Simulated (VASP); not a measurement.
Write the native input for VASP 6.6.1 that does the following.

| Quantity | Value |
| --- | --- |
| Task | single point |
| Functional | PBE |
| Potentials or basis | VASP PAW PBE potentials, release 64 (P, In_d, Bi_d) |
| Cutoff | 520 eV |
| k mesh | 6 × 6 × 2 |
| Occupations | fermi-dirac, width 0.02 eV |
| Spin | no spin polarisation |
| Dipole correction | no |
| Further INCAR settings | ALGO = Normal; EDIFF = 1e-06; NBANDS = 56 |

The structure of In2BiP lies in POSCAR:

```
In2BiP
1.0
    4.4252025373      0.0000000000      0.0000000000
    0.0000000000      4.4252025373      0.0000000000
    0.0000000000      0.0000000000     12.5735121025
P In Bi
2 4 2
Direct
    0.5000000000      0.0000000000      0.1074525004
    0.0000000000      0.5000000000      0.8925474996
    0.5000000000      0.5000000000      0.0000000000
    0.0000000000      0.0000000000      0.7841742497
    0.5000000000      0.5000000000      0.5000000000
    0.0000000000      0.0000000000      0.2158257503
    0.5000000000      0.0000000000      0.6416566776
    0.0000000000      0.5000000000      0.3583433224
```

These files were run (other wordings do the same):

INCAR

```
  ALGO = Normal
  EDIFF = 1E-6
  ENCUT = 520
  GGA = PE
  ISIF = 2
  ISMEAR = -1
  LASPH = T
  LCHARG = T
  LELF = T
  LREAL = F
  LVHAR = T
  LWAVE = F
  NBANDS = 56
  NELM = 80
  PREC = Accurate
  SIGMA = 0.02
```

KPOINTS

```
k-points
0
Gamma
  6 6 2
```

Potentials or basis: VASP PAW PBE potentials, release 64 (P, In_d, Bi_d).

Run with:

```sh
$ cat potpaw_PBE.64/P/POTCAR potpaw_PBE.64/In_d/POTCAR potpaw_PBE.64/Bi_d/POTCAR > POTCAR
$ mpirun -np 1 vasp_std > vasp.out
```

It gave:

```yaml
Pressure: 2.9 GPa
Largest_force: 0.026 eV/Å
Band_gap_on_the_k_mesh: zero (filled and empty bands touch)
```

Caveat: spin-orbit coupling is left out, which moves the levels of the heavy elements.

Run time: 9.7 min on 1 thread of Intel Xeon 8259CL (shared host), peak memory 0.49 GiB.
